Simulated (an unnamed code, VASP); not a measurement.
# One calculation of ZrTi2N3, two programs

```xyz
6
Lattice="3.0916 0.0000 0.0000 -1.5458 2.6774 0.0000 0.0000 0.0000 7.5635" Properties=species:S:1:pos:R:3 pbc="T T T"
Zr    0.0000    0.0000    0.0000
Ti    0.0000    1.7849    4.9814
Ti    1.5458    0.8925    2.5821
N     1.5458    0.8925    6.1806
N     0.0000    0.0000    3.7817
N     0.0000    1.7849    1.3829
```

Alike in both runs: task relaxation of cell and atoms; functional PBE; k mesh 12 × 12 × 6; occupations gaussian, width 0.1 eV; no spin polarisation.

|  | VASP | unnamed code |
| --- | --- | --- |
| version | VASP 6.6.1 | unnamed code |
| potentials or method | VASP PAW PBE potentials, release 64 (Zr_sv, Ti_sv, N) | scalar-relativistic, plane waves, PAW |
| plane-wave cutoff (eV) | 600 | 420 |
| valence electrons in the cell | 51 | 51 |

|  | VASP | unnamed code | unnamed code less VASP |
| --- | --- | --- | --- |
| gap on the k mesh at the Fermi level, each at its own relaxed structure (eV) | none | none | - |
| relaxed volume (Å³/atom) | 10.45 | 10.43 | -0.012 |
| relaxed length of the cell vector where the two differ most in proportion (Å) | 3.093 | 3.092 | -0.0015 |

A gap of «none» marks a metal or a gap that the smearing closes.

How long it took:

- unnamed code: 6.8 s of wall time on 4 threads of an Arm Neoverse V2, started by `dft run input.yaml --threads 4 --pin off --max-ram 8192MiB --backend cpu --events-out ev --progress --plain --runs-dir out`.

Each time is that of a single run on a host shared with other jobs, which can slow it. The unnamed code's time covers its whole relaxation, of 2 steps. The unnamed code was a development build.
